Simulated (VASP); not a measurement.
Here is a VASP 6.6.1 calculation.

The input INCAR:

```
PREC = Accurate ; ENCUT = 520
EDIFF = 1E-7 ; ISMEAR = 0
SIGMA = 0.15 ; LREAL = F
LASPH = T ; NELM = 80
ALGO = Normal ; ISIF = 2
LWAVE = F ; LCHARG = F
GGA = PS ; IVDW = 12
NBANDS = 22
```

Contents of KPOINTS:

```
regular mesh
0
Gamma
  12 12 12
```

File POSCAR:

```
InSb3
1.0
    0.0000000000      3.6620664019      3.6620664019
    3.6620664019      0.0000000000      3.6620664019
    3.6620664019      3.6620664019      0.0000000000
In Sb
1 3
Direct
    0.0000000000      0.0000000000      0.0000000000
    0.2500000000      0.2500000000      0.2500000000
    0.7500000000      0.7500000000      0.7500000000
    0.5118242723      0.5118242723      0.5118242723
```

Potentials or basis: VASP PAW PBE potentials, release 64 (In_d, Sb).

Run with:

```sh
$ cat potpaw_PBE.64/In_d/POTCAR potpaw_PBE.64/Sb/POTCAR > POTCAR
$ mpirun -np 1 vasp_std > vasp.out
```

What does it give for the dispersion energy per atom?

-0.511 eV.

Predict the pressure.

0.6 GPa.

Forces in eV/Å, atoms in the order of the input:
```
In   0.109  0.109  0.109
Sb   0.050  0.050  0.050
Sb   0.119  0.119  0.119
Sb  -0.278 -0.278 -0.278
```

Caveat: the cell differs from its parent crystal (atom 4 (Sb) moved +0.150 Å along Cartesian [1 1 1]); the PAW data sets were made with another functional, which shifts forces and pressure a little.

Run time: the PBEsol+D3(BJ) single point behind this (4 atoms in its input) needed 3.8 min of wall time on one MPI rank of Intel Xeon Platinum 8559C (Emerald Rapids). The host was shared, so the time is rough.
